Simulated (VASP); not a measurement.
**Si8NO14 (a cell with a defect): single point with PBE+D3(BJ)**

System: Si8NO14 (a cell with a defect).

```
Si O N
1.0
    -4.12460   -4.12460    0.00000
     4.12460   -4.12460    0.00000
     0.00000    0.00000    5.29480
Si O N
8 14 1
Direct
  0.49932 0.50301 0.99899
  0.99939 0.47932 0.25071
  0.49941 0.50302 0.50240
  0.99931 0.55137 0.75072
  0.99949 0.97756 0.01906
  0.49945 0.01260 0.25067
  0.99946 0.97758 0.48231
  0.49950 0.00641 0.75069
  0.19052 0.48584 0.99311
  0.99966 0.18307 0.25070
  0.80821 0.48579 0.99317
  0.99945 0.78343 0.25071
  0.19052 0.48585 0.50834
  0.80821 0.48579 0.50821
  0.69835 0.01299 0.00158
  0.49940 0.70250 0.25069
  0.30063 0.01287 0.00153
  0.49922 0.31337 0.25070
  0.69834 0.01299 0.49979
  0.49947 0.70140 0.75069
  0.30061 0.01289 0.49983
  0.49940 0.30793 0.75070
  0.99945 0.83728 0.75069
```

```yaml
Program: VASP 6.6.1
Task: single point
Functional: PBE
Dispersion: D3(BJ)
Potentials_or_basis: VASP PAW PBE potentials, release 64 (Si, O, N)
Cutoff: 520 eV
k_mesh: 3 × 3 × 3
Occupations: gaussian, width 0.02 eV
Spin: no spin polarisation
Dipole_correction: no
Charge: 1
Further_INCAR_settings: LREAL = Auto; ALGO = Normal; EDIFF = 1e-07; NBANDS = 78; NELECT = 120.0
```

| Property | Result |
| --- | --- |
| Largest force | 0.056 eV/Å |
| Dispersion energy per atom | -0.250 eV |

Forces in eV/Å, atoms in the order of the input:
```
Si  -0.015  0.010 -0.004
Si  -0.010  0.001 -0.001
Si  -0.008  0.018  0.003
Si   0.023 -0.032  0.000
Si  -0.004  0.001 -0.051
Si   0.015 -0.011  0.004
Si  -0.008  0.001  0.056
Si   0.007 -0.002 -0.002
O   -0.006 -0.017 -0.002
O    0.023 -0.006 -0.003
O    0.018  0.007 -0.003
O   -0.033  0.036 -0.002
O   -0.007 -0.017 -0.001
O    0.017  0.007  0.005
O   -0.015 -0.005 -0.003
O    0.013 -0.014  0.000
O    0.007  0.016 -0.004
O   -0.010 -0.001 -0.002
O   -0.017 -0.006  0.004
O    0.013 -0.014  0.001
O    0.002  0.015  0.006
O   -0.010  0.011  0.001
N    0.003  0.003  0.000
```

Levels at points of the mesh, in eV from the Fermi level:
| k point | band 56 | band 57 | band 58 | band 59 | band 60 | band 61 | band 62 | band 63 | band 64 | band 65 |
| --- | --- | --- | --- | --- | --- | --- | --- | --- | --- | --- |
| (0.00, 0.00, 0.00) | -2.09 | -1.89 | -1.77 | -1.23 | -0.13 | 2.25 | 5.69 | 5.92 | 6.33 | 6.53 |

Wall time 6.6 min on 1 thread of Oxide Virtual Turin-like Processor, with other jobs on the host, peak memory 0.32 GiB.

Caveat: the cell carries a net charge on a neutralising background, which shifts energy and pressure; the cell is charged against a uniform background, so pressure and absolute levels hang on convention.
